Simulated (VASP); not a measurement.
Crystal: Mg3Cd2Te3.

```
Mg Cd Te
1.0
    -3.24123    3.24123    5.87008
     3.24123   -3.24123    5.87008
     3.24123    3.24123   -5.87008
Mg Cd Te
3 2 3
Cartesian
  0.0000 3.2412 0.0000
  3.2412 0.0000 0.0000
  0.0000 0.0000 5.8701
  0.0000 3.2412 2.9350
  3.2412 0.0000 2.9350
  0.0000 0.0000 0.0000
  0.0000 0.0000 8.3035
  0.0000 0.0000 3.4367
```

The cell was generated, and may not be a known phase.

| Item | Value |
| --- | --- |
| Program | VASP 6.6.1 |
| Task | relaxation of cell and atoms |
| Functional | PBE |
| Potentials or basis | VASP PAW PBE potentials, release 64 (Mg, Cd, Te) |
| Cutoff | 600 eV |
| k mesh | 4 × 4 × 4 |
| Occupations | gaussian, width 0.2 eV |
| Spin | no spin polarisation |

At the start: pressure 1.4 GPa; volume 30.83 Å³/atom.

Problem. How do energy, volume and symmetry change on relaxing?

Solution. Over 12 steps the energy falls by 144.7 meV/atom and the volume is 30.37 Å³/atom (-1.5 %); space group I4/mmm (No. 139, to 0.1 Å) before and after.

The path:
```csv
step,energy change (eV),largest force (eV/Å),pressure (GPa),volume (Å³)
1,0.0000,1.9643,1.41,246.67
2,-0.8906,0.1736,-1.78,255.49
3,-0.9132,0.3580,-2.10,257.25
4,-1.0751,0.3809,-0.56,242.60
5,-1.0821,0.3837,-0.14,239.45
6,-1.0821,0.3840,-0.09,239.10
7,-1.0975,0.3326,0.02,238.49
8,-1.1166,0.0808,0.41,236.65
9,-1.1259,0.0405,0.32,237.77
10,-1.1416,0.0878,0.07,241.13
11,-1.1429,0.1417,-0.01,242.42
12,-1.1575,0.0150,-0.03,242.98
```

Final structure:
```xyz
8
Lattice="-3.0253 3.0253 6.6371 3.0253 -3.0253 6.6371 3.0253 3.0253 -6.6371" Properties=species:S:1:pos:R:3 pbc="T T T"
Mg    3.0253    0.0000    6.6371
Mg    0.0000    3.0253    6.6371
Mg    3.0253    3.0253    0.0000
Cd    0.0000    3.0253    3.3185
Cd    3.0253    0.0000    3.3185
Te    3.0253    3.0253    6.6371
Te    3.0253    3.0253    2.6938
Te    0.0000    0.0000    3.9433
```

The PBE cell relaxation behind this (8 atoms in its input) needed 16 min of wall time on one MPI rank of Intel Xeon Platinum 8559C (Emerald Rapids). Command: `mpirun -np 1 vasp_std > vasp.out`. The host was shared with other jobs.
